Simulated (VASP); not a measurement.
# Te2W in VASP: single point with PBEsol+D3(BJ)

Aim: the single point of Te2W with PBEsol+D3(BJ).

Program: VASP 6.6.1. These are calculated values, not measurements. Logs are shortened: lines on timing, memory, paths and dates and some standing lists are left out, and cuts for length are marked.

## (1) The cell of the first run

The cell holds a slab with vacuum, 3 atoms: a = 3.397 Å, b = 3.397 Å, c = 25.320 Å, α = 90.00°, β = 90.00°, γ = 120.00°.

## (2) Single point, PBEsol+D3(BJ)

File INCAR:

```
SYSTEM = Te2W
PREC = Accurate
ENCUT = 400
EDIFF = 1E-6
ISMEAR = 0
SIGMA = 0.04
LREAL = .False.
LASPH = .True.
NELM = 120
ALGO = Normal
ISIF = 2
LWAVE = .False.
LCHARG = .False.
LDIPOL = .True.
IDIPOL = 3
DIPOL = 0.5 0.5 0.374
GGA = PS
IVDW = 12
NBANDS = 20
GGA_COMPAT = .False.
NELMDL = -8
```

File KPOINTS:

```
regular mesh
0
Gamma
  12 12 1
  0 0 0
```

File POSCAR:

```
Te2W
1.0
    3.3972275462      0.0000000000      0.0000000000
   -1.6986137731      2.9420853575      0.0000000000
    0.0000000000      0.0000000000     25.3200000000
Te W
2 1
Direct
    0.6666666667      0.3333333333      0.3015567349
    0.6666666667      0.3333333333      0.4471785775
    0.3333333333      0.6666666667      0.3743495250
```

Potentials or basis: VASP PAW PBE potentials, release 64 (Te, W_sv).

Command:

```sh
$ cat potpaw_PBE.64/Te/POTCAR potpaw_PBE.64/W_sv/POTCAR > POTCAR
$ mpirun -np 1 vasp_std > vasp.out
```

OUTCAR:

```text
SYSTEM = Te2W
   PREC = Accurate
   ENCUT = 400
   EDIFF = 1E-6
   ISMEAR = 0
   LREAL = .False.
   LASPH = .True.
   NELM = 120
   ISIF = 2
   GGA = PS
   IVDW = 12
   NELMDL = -8
 IVDW          = 12

 ion  position               nearest neighbor table
   1  0.667  0.333  0.302-   3 2.69   3 2.69   3 2.69
   2  0.667  0.333  0.447-   3 2.69   3 2.69   3 2.69
   3  0.333  0.667  0.374-   1 2.69   1 2.69   1 2.69   2 2.69   2 2.69   2 2.69

  LATTYP: Found a hexagonal cell.
 ALAT       =     3.3972275462
 C/A-ratio  =     7.4531363165

  Lattice vectors:

 A1 = (   3.3972275462,   0.0000000000,   0.0000000000)
 A2 = (  -1.6986137731,   2.9420853575,   0.0000000000)
 A3 = (   0.0000000000,   0.0000000000,  25.3200000000)

Analysis of symmetry for initial positions (statically):
=====================================================================
 Subroutine PRICEL returns:
 Original cell was already a primitive cell.

 Routine SETGRP: Setting up the symmetry group for a
 hexagonal supercell.

 Subroutine GETGRP returns: Found  6 space group operations
 (whereof  6 operations were pure point group operations)
 out of a pool of 24 trial point group operations.

The static configuration has the point symmetry C_3v.

Analysis of symmetry for dynamics (positions and initial velocities):
=====================================================================
 Subroutine PRICEL returns:
 Original cell was already a primitive cell.

 Routine SETGRP: Setting up the symmetry group for a
 hexagonal supercell.

 Subroutine GETGRP returns: Found  6 space group operations
 (whereof  6 operations were pure point group operations)
 out of a pool of 24 trial point group operations.

The dynamic configuration has the point symmetry C_3v.

 Subroutine INISYM returns: Found  6 space group operations
 (whereof  6 operations are pure point group operations),
 and found     1 'primitive' translations

----------------------------------------------------------------------------------------

                                     Primitive cell

  volume of cell :     253.0717

  direct lattice vectors                    reciprocal lattice vectors
     3.397227546  0.000000000  0.000000000     0.294357674  0.169947483  0.000000000
    -1.698613773  2.942085357  0.000000000     0.000000000  0.339894965  0.000000000
     0.000000000  0.000000000 25.320000000     0.000000000  0.000000000  0.039494471
[... 78 lines left out ...]
   ENCUT  =  400.0 eV  29.40 Ry    5.42 a.u.   5.54  5.54 41.29*2*pi/ulx,y,z
   NELM   =    120;   NELMIN=  2; NELMDL= -8     # of ELM steps
   EDIFF  = 0.1E-05   stopping-criterion for ELM
   LREAL  =      F    real-space projection
[... 7 lines left out ...]
   TEBEG  =    0.0;   TEEND  =   0.0 temperature during run
   PSTRESS=    0.0 pullay stress
   NELECT =      26.0000    total number of electrons
   NUPDOWN=      -1.0000    fix difference up-down
   EMIN   =  10.00;   EMAX   =-10.00  energy-range for DOS
   EFERMI =   0.00;   METHOD = LEGACY
   ISMEAR =     0;   SIGMA  =   0.04  broadening in eV -4-tet -1-fermi 0-gaus
   EFERMI_NEDOS =   21; number of points for ismear=-14 and -15
   IALGO  =     38    algorithm
   IMIX   =      4    mixing-type and parameters
     AMIX     =   0.40;   BMIX     =  1.00
     AMIX_MAG =   1.60;   BMIX_MAG =  1.00
  volume/ion in A,a.u.               =      84.36       569.27
  Fermi-wavevector in a.u.,A,eV,Ry     =   0.766746  1.448939  7.998853  0.587899
  Thomas-Fermi vector in A             =   1.867152
   LORBIT       =      0    0 simple, 1 ext, 2 COOP (PROOUT), +10 PAW based schemes
   GGA     = PS    functional components
   LHFCALC =     F    Hartree Fock is set to
   AEXX    =    0.0000 exact exchange contribution
   IVDW    =    12    specifies the selected vdW correction
   LEPSILON=     F    determine dielectric tensor
   LRPA    =     F    only Hartree local field effects (RPA)
 non-spin polarized calculation
 Gauss-broadening in eV      SIGMA  =   0.04
  energy-cutoff  :      400.00
  volume of cell :      253.07
 maximum number of plane-waves:      4691
 NGX is ok and might be reduce to    24
   NGX = 11   NGY = 11   NGZ = 83

 dipolmoment           0.000000      0.000000      0.000006 electrons x Angstroem

 number of electron      26.0000002 magnetization

 dipolmoment           0.000000      0.000000     -0.000062 electrons x Angstroem

 Free energy of the ion-electron system (eV)
  ---------------------------------------------------
  ext. energy  EPLUGINS =         0.00000000
  ---------------------------------------------------
  free energy    TOTEN  =       -20.97037493 eV

  energy without entropy =      -20.97037493  energy(sigma->0) =      -20.97037493

 E-fermi :  -0.7809     XC(G=0):  -3.4897

 val. band max:       -0.9920643760   @ k =   0.3333   0.3333   0.0000
 cond. band min:       0.2745208745   @ k =   0.1667   0.1667   0.0000
 fundamental gap:      1.2665852506
 Fermi energy:        -0.7809441995

 k-point     1 :       0.0000    0.0000    0.0000
  band No.  band energies     occupation
      1     -74.7016      2.00000
      2     -39.0154      2.00000
      3     -38.8474      2.00000
      4     -38.8474      2.00000
      5     -14.5317      2.00000
      6     -13.3705      2.00000
[... 426 lines left out ...]
     19       4.3247      0.00000
     20       6.0639      0.00000

------------------------ aborting loop because EDIFF is reached ----------------------------------------

 vacuum level on the upper side and lower side of the slab       (xc-potential included)        -0.009        -0.008

 Edisp (eV)   -1.11370

 E8    (eV) :    -0.8020

  FORCE on cell =-STRESS in cart. coord.  units (eV):
  Direction    XX          YY          ZZ          XY          YZ          ZX
  --------------------------------------------------------------------------------------
  -------------------------------------------------------------------------------------
  Total       1.34420     1.34420     0.28272     0.00000    -0.00000     0.00000
  in kB       8.51001     8.51001     1.78988     0.00000    -0.00000     0.00000
  external pressure =        6.27 kB  Pullay stress =        0.00 kB

 VOLUME and BASIS-vectors are now :
 -----------------------------------------------------------------------------
  energy-cutoff  :      400.00
  volume of cell :      253.07
      direct lattice vectors                 reciprocal lattice vectors
     3.397227546  0.000000000  0.000000000     0.294357674  0.169947483  0.000000000
    -1.698613773  2.942085357  0.000000000     0.000000000  0.339894965  0.000000000
     0.000000000  0.000000000 25.320000000     0.000000000  0.000000000  0.039494471

 POSITION                                       TOTAL-FORCE (eV/Angst)
 -----------------------------------------------------------------------------------
      1.69861      0.98070      7.63542        -0.000000      0.000000     -0.088581
      1.69861      0.98070     11.32256         0.000000      0.000000      0.077238
     -0.00000      1.96139      9.47853        -0.000000      0.000000      0.011343
 -----------------------------------------------------------------------------------
    total drift:                                0.000000     -0.000000     -0.000913

  FREE ENERGIE OF THE ION-ELECTRON SYSTEM (eV)
  ---------------------------------------------------
  free  energy   TOTEN  =       -22.0840783271 eV

  energy  without entropy=      -22.0840783271  energy(sigma->0) =      -22.08407833

 vacuum level on the upper side and lower side of the slab         3.683         3.684
```

OSZICAR:

```text
N       E                     dE             d eps       ncg     rms          rms(c)
DAV:   1     0.142512539345E+03    0.14251E+03   -0.11588E+04   928   0.811E+02
DAV:   2    -0.100463197366E+02   -0.15256E+03   -0.14862E+03  1000   0.197E+02
DAV:   3    -0.214600252226E+02   -0.11414E+02   -0.11334E+02  1068   0.517E+01
[... 18 lines left out ...]
DAV:  22    -0.209703598009E+02   -0.26991E-04   -0.10558E-06   824   0.480E-03    0.170E-03
DAV:  23    -0.209703695218E+02   -0.97209E-05   -0.20141E-07   728   0.192E-03    0.245E-03
DAV:  24    -0.209703725187E+02   -0.29969E-05   -0.43382E-08   644   0.840E-04    0.144E-03
DAV:  25    -0.209703743561E+02   -0.18373E-05   -0.35934E-08   612   0.600E-04    0.816E-04
DAV:  26    -0.209703749267E+02   -0.57061E-06   -0.10789E-08   568   0.471E-04
   1 F= -.22084078E+02 E0= -.22084078E+02  d E =-.249958E-15
```

Wall time 84 s (1 thread of Intel Xeon 8481C, shared host); peak memory 0.32 GiB.

Results:

```
Free energy                : -22.0841 eV
Largest force              : 0.089 eV/Å
Band gap on the k mesh     : 1.27 eV (least direct gap 1.56 eV)
Dispersion energy per atom : -0.371 eV
```

Forces in eV/Å, atoms in the order of the input:
```
Te   0.000  0.000 -0.089
Te   0.000  0.000  0.077
W    0.000  0.000  0.011
```

Caveat: the PAW data sets were made with another functional, which shifts forces and pressure a little; spin-orbit coupling is left out, which moves the levels of the heavy elements.
